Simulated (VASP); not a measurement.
# Li2O (Fm-3m) in VASP: further runs, part 2 of 2

VASP 6.6.1. Earlier steps stand in the parts before.

### Step 4. Single point, PBEsol

This run uses another cell than the first one, of 8.73 Å³/atom.

Input file INCAR:

```
PREC = Accurate
ENCUT = 750
EDIFF = 1E-6
ISMEAR = -1
SIGMA = 0.05
LREAL = False
LASPH = True
NELM = 120
ALGO = Normal
ISIF = 2
LWAVE = False
LCHARG = False
GGA = PS
NBANDS = 13
GGA_COMPAT = False
```

Input file KPOINTS:

```
Automatic mesh
0
Gamma
  10 10 10
```

Input file POSCAR:

```
Li2O
1.0
    0.0000000000      2.3574743983      2.3574743983
    2.3574743983      0.0000000000      2.3574743983
    2.3574743983      2.3574743983      0.0000000000
O Li
1 2
Direct
    0.0000000000      0.0000000000      0.0000000000
    0.2500000000      0.2500000000      0.2500000000
    0.7500000000      0.7500000000      0.7500000000
```

Potentials or basis: VASP PAW PBE potentials, release 64 (O, Li_sv).

The run is started by

```sh
$ cat potpaw_PBE.64/O/POTCAR potpaw_PBE.64/Li_sv/POTCAR > POTCAR
$ mpirun -np 1 vasp_std > vasp.out
```

OUTCAR:

```text
PREC = Accurate
   ENCUT = 750
   EDIFF = 1E-6
   ISMEAR = -1
   LREAL = False
   LASPH = True
   NELM = 120
   ISIF = 2
   GGA = PS

 ion  position               nearest neighbor table
   1  0.000  0.000  0.000-   3 2.04   3 2.04   3 2.04   2 2.04   3 2.04   2 2.04   2 2.04   2 2.04

   2  0.250  0.250  0.250-   1 2.04   1 2.04   1 2.04   1 2.04   3 2.36   3 2.36   3 2.36   3 2.36
                             3 2.36   3 2.36
   3  0.750  0.750  0.750-   1 2.04   1 2.04   1 2.04   1 2.04   2 2.36   2 2.36   2 2.36   2 2.36
                             2 2.36   2 2.36

  LATTYP: Found a face centered cubic cell.
 ALAT       =     4.7149487966

  Lattice vectors:

 A1 = (   0.0000000000,   2.3574743983,   2.3574743983)
 A2 = (   2.3574743983,   0.0000000000,   2.3574743983)
 A3 = (   2.3574743983,   2.3574743983,   0.0000000000)

Analysis of symmetry for initial positions (statically):
=====================================================================
 Subroutine PRICEL returns:
 Original cell was already a primitive cell.

 Routine SETGRP: Setting up the symmetry group for a
 face centered cubic supercell.

 Subroutine GETGRP returns: Found 48 space group operations
 (whereof 48 operations were pure point group operations)
 out of a pool of 48 trial point group operations.
[... 176 lines left out ...]
      3     -14.3443      2.00000
      4       0.9115      2.00000
      5       0.9115      2.00000
      6       0.9115      2.00000
      7       5.6345      0.00000
      8      12.3805      0.00000
      9      12.3805      0.00000
     10      12.3805      0.00000
     11      19.1189      0.00000
     12      19.1189      0.00000
     13      19.1189      0.00000
[... 354 lines left out ...]
  band No.  band energies     occupation
      1     -41.3874      2.00000
      2     -41.2629      2.00000
      3     -14.1281      2.00000
      4      -0.6851      2.00000
      5      -0.1083      2.00000
      6      -0.0798      2.00000
      7       6.4491      0.00000
      8      12.8863      0.00000
      9      13.3244      0.00000
     10      14.2767      0.00000
     11      15.1691      0.00000
     12      21.0543      0.00000
     13      22.1475      0.00000

 [... further k-points ...]
[... 5 lines left out ...]
  --------------------------------------------------------------------------------------
  -------------------------------------------------------------------------------------
  Total       -1.0039075     -1.0039075     -1.0039075      0.0000000      0.0000000      0.0000000
  in kB      -61.3809131    -61.3809131    -61.3809131      0.0000000      0.0000000      0.0000000
  external PRESSURE =     -61.3809131 kB  Pullay stress =       0.0000000 kB

 VOLUME and BASIS-vectors are now :
 -----------------------------------------------------------------------------
  energy-cutoff  :      750.00
  volume of cell :       26.20
      direct lattice vectors                 reciprocal lattice vectors
     0.000000000  2.357474398  2.357474398    -0.212091381  0.212091381  0.212091381
     2.357474398  0.000000000  2.357474398     0.212091381 -0.212091381  0.212091381
     2.357474398  2.357474398  0.000000000     0.212091381  0.212091381 -0.212091381

 POSITION                                       TOTAL-FORCE (eV/Angst)
 -----------------------------------------------------------------------------------
      0.00000      0.00000      0.00000         0.000000     -0.000000      0.000000
      1.17874      1.17874      1.17874         0.000000      0.000000      0.000000
      3.53621      3.53621      3.53621        -0.000000     -0.000000     -0.000000
 -----------------------------------------------------------------------------------
    total drift:                                0.000000     -0.000000      0.000000

  FREE ENERGIE OF THE ION-ELECTRON SYSTEM (eV)
  ---------------------------------------------------
  free  energy   TOTEN  =       -14.7169524636 eV

  energy  without entropy=      -14.7169524635  energy(sigma->0) =      -14.71695246
```

OSZICAR:

```text
N       E                     dE             d eps       ncg     rms          rms(c)
DAV:   1     0.569644212403E+02    0.56964E+02   -0.70771E+03  1222   0.127E+03
DAV:   2    -0.102745858510E+02   -0.67239E+02   -0.63869E+02  1440   0.259E+02
DAV:   3    -0.162687454750E+02   -0.59942E+01   -0.59417E+01  2283   0.562E+01
DAV:   4    -0.163241489512E+02   -0.55403E-01   -0.55400E-01  1450   0.717E+00
DAV:   5    -0.163247221649E+02   -0.57321E-03   -0.57321E-03  1756   0.508E-01    0.697E+00
DAV:   6    -0.147890533578E+02    0.15357E+01   -0.77056E+00  1292   0.142E+01    0.294E+00
DAV:   7    -0.147336792255E+02    0.55374E-01   -0.21994E-01  1527   0.313E+00    0.147E+00
DAV:   8    -0.147185569712E+02    0.15122E-01   -0.73221E-02  1302   0.258E+00    0.423E-01
DAV:   9    -0.147167051423E+02    0.18518E-02   -0.57256E-03  1620   0.650E-01    0.126E-01
DAV:  10    -0.147169816695E+02   -0.27653E-03   -0.58784E-04  1407   0.208E-01    0.537E-02
DAV:  11    -0.147169520056E+02    0.29664E-04   -0.60792E-05  1553   0.821E-02    0.119E-02
DAV:  12    -0.147169524636E+02   -0.45794E-06   -0.56365E-06  1549   0.261E-02
   1 F= -.14716952E+02 E0= -.14716952E+02  d E =-.128860E-10
```

Run time: 22 s. Hardware: 1 thread of Intel Xeon Platinum 8488C (Sapphire Rapids), shared host; peak memory 0.17 GiB.

Results:

```yaml
Free_energy: -14.7170 eV
Pressure: -6.1 GPa
Band_gap_on_the_k_mesh: 4.71 eV (least direct gap 4.72 eV)
```

Caveat: the cell stands under tension; the PAW data sets were made with another functional, which shifts forces and pressure a little. A k mesh can miss the band edges.

### Step 5. Overview

```tsv
cell	gap on the mesh (eV)	pressure (GPa)
a = 3.291 Å, angles 60.0°, 3 atoms	4.78	-3.6
a = 3.312 Å, angles 60.0°, 3 atoms	4.75	-4.9
a = 3.334 Å, angles 60.0°, 3 atoms	4.71	-6.1
```

Alike in all rows: task single point; level PBEsol; potentials or basis VASP PAW PBE potentials, release 64 (O, Li_sv); no spin polarisation; k mesh 10 × 10 × 10; cutoff (eV) 750; smearing fermi-dirac 0.05 eV.

Caveats: the cell stands under tension; the PAW data sets were made with another functional, which shifts forces and pressure a little.

Total energies depend on the potentials used, so only differences within one code and one set of settings carry meaning.
